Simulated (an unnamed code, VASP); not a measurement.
## Two plane-wave programs on ScSi4O

The input INCAR:

```
SYSTEM = ScSi4O
PREC = Accurate
ENCUT = 600
EDIFF = 1E-6
ISMEAR = 0
SIGMA = 0.1
LREAL = .False.
LASPH = .True.
NELM = 80
ALGO = Normal
ISIF = 3
LWAVE = .False.
LCHARG = .False.
GGA = PE
IBRION = 2
NSW = 90
EDIFFG = -0.04
```

The input KPOINTS:

```
regular mesh
0
Gamma
  4 4 4
  0 0 0
```

The input POSCAR:

```
ScSi4O
1.0
    4.4758295600      0.0000000000      0.0000000000
    0.0000000000      4.4758295600      0.0000000000
    0.0000000000      0.0000000000      4.9267207000
Sc Si O
1 4 1
Direct
    0.0000000000      0.0000000000      0.5000000000
    0.0000000000      0.5000000000      0.5000000000
    0.5000000000      0.0000000000      0.5000000000
    0.0000000000      0.5000000000      0.0000000000
    0.5000000000      0.0000000000      0.0000000000
    0.5000000000      0.5000000000      0.5000000000
```

Input for the unnamed code:

```yaml
crystal:
  lattice:
    - [4.47582956, 0.0, 0.0]
    - [0.0, 4.47582956, 0.0]
    - [0.0, 0.0, 4.9267207]
  atoms:
    - { symbol: Sc, position: [0.0, 0.0, 0.5] }
    - { symbol: Si, position: [0.0, 0.5, 0.5] }
    - { symbol: Si, position: [0.5, 0.0, 0.5] }
    - { symbol: Si, position: [0.0, 0.5, 0.0] }
    - { symbol: Si, position: [0.5, 0.0, 0.0] }
    - { symbol: O, position: [0.5, 0.5, 0.5] }
basis:
  ecutwfc: 420
kpoints:
  mp_grid: { grid: [4, 4, 4] }
hamiltonian:
  xc: pbe
scf:
  occupations: { method: gaussian, width: 0.1 }
  lower_state_search: "off"
output:
  forces: true
  stress: true
  eigenvalues: true
relax:
  adjacent_minimum: "off"
  f_tol: 0.04
  max_steps: 70
  cell: { stress_tol: 0.4 }
```

Alike in both runs: task relaxation of cell and atoms; functional PBE; k mesh 4 × 4 × 4; occupations gaussian, width 0.1 eV; no spin polarisation.

```csv
,VASP,unnamed code
version,VASP 6.6.1,unnamed code
potentials or method,"VASP PAW PBE potentials, release 64 (Sc_sv, Si, O), cutoff 600 eV","scalar-relativistic, plane waves, PAW"
valence electrons in the cell,33,33
```

VASP gave:

| Quantity | Value |
| --- | --- |
| gap on the k mesh at the Fermi level, each at its own relaxed structure (eV) | none |
| relaxed volume (Å³/atom) | 19.11 |
| relaxed length of the cell vector where the two differ most in proportion (Å) | 4.939 |

Task: Which values does the unnamed code return?

Result: gap on the k mesh at the Fermi level, each at its own relaxed structure (eV): none; relaxed volume (Å³/atom): 19.07; relaxed length of the cell vector where the two differ most in proportion (Å): 4.930.

A gap of «none» marks a metal or a gap that the smearing closes.

Noted on VASP's run: the volume moved by over 15 %.

Run times:

|  | unnamed code | VASP |
| --- | --- | --- |
| wall time | 51 s | not given |
| run on | 1 thread | 1 core |
| processor | Intel Xeon at 2.5 GHz (Skylake/Cascade Lake) | AMD EPYC 7R13 |
| launch command | `dft run input.yaml --threads 1 --pin off --max-ram 2560MiB --backend cpu --events-out ev --progress --plain --runs-dir out` | `mpirun -np 1 vasp_std > vasp.out` |

Each run was timed once on a host shared with other jobs, which can slow it. The unnamed code's time covers its whole relaxation, of 8 steps. The unnamed code was a development build.
